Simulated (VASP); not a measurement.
A run of VASP 6.6.1 is set up as follows.

INCAR

```
SYSTEM = Se
AGGAC = 1.0
AGGAX = 1.0
ALDAC = 0.0
ALDAX = 1.0
ALGO = Normal
EDIFF = 1E-6
ENCUT = 520
GGA = B5
ISIF = 2
ISMEAR = -1
LASPH = .True.
LCHARG = .False.
LREAL = .False.
LWAVE = .False.
NBANDS = 16
NELM = 100
PREC = Accurate
SIGMA = 0.05
```

The input KPOINTS:

```
k-points
0
Gamma
  6 6 6
  0 0 0
```

POSCAR

```
Se
1.0
    5.4168035952      0.0000000000      0.0000000000
   -2.7084017976      4.6910895207      0.0000000000
    0.0000000000      0.0000000000      4.9308936601
Se
3
Direct
    0.1771350053      0.0000000000      0.3333333333
    0.0000000000      0.1771350053      0.6666666667
    0.8228649947      0.8228649947      0.0000000000
```

Potentials or basis: VASP PAW PBE potentials, release 64 (Se).

Launch:

```bash
$ cat potpaw_PBE.64/Se/POTCAR > POTCAR
$ mpirun -np 1 vasp_std > vasp.out
```

(1) What does it give for the largest force?

(2) Estimate the pressure.

(3) Predict the band gap on the k mesh.

Results:

(1) 1.016 eV/Å.

(2) 2.7 GPa.

(3) 1.74 eV (least direct gap 1.86 eV).

Caveat: the PAW data sets were made with another functional, which shifts forces and pressure a little; this functional lacks dispersion, which binds layers or chains, so the pressure and a relaxed spacing across them are unreliable.

The BLYP single point behind this (3 atoms in its input) took 29 s of wall time on one MPI rank of Intel Xeon 8481C. The host was shared with other jobs, which can slow a run.
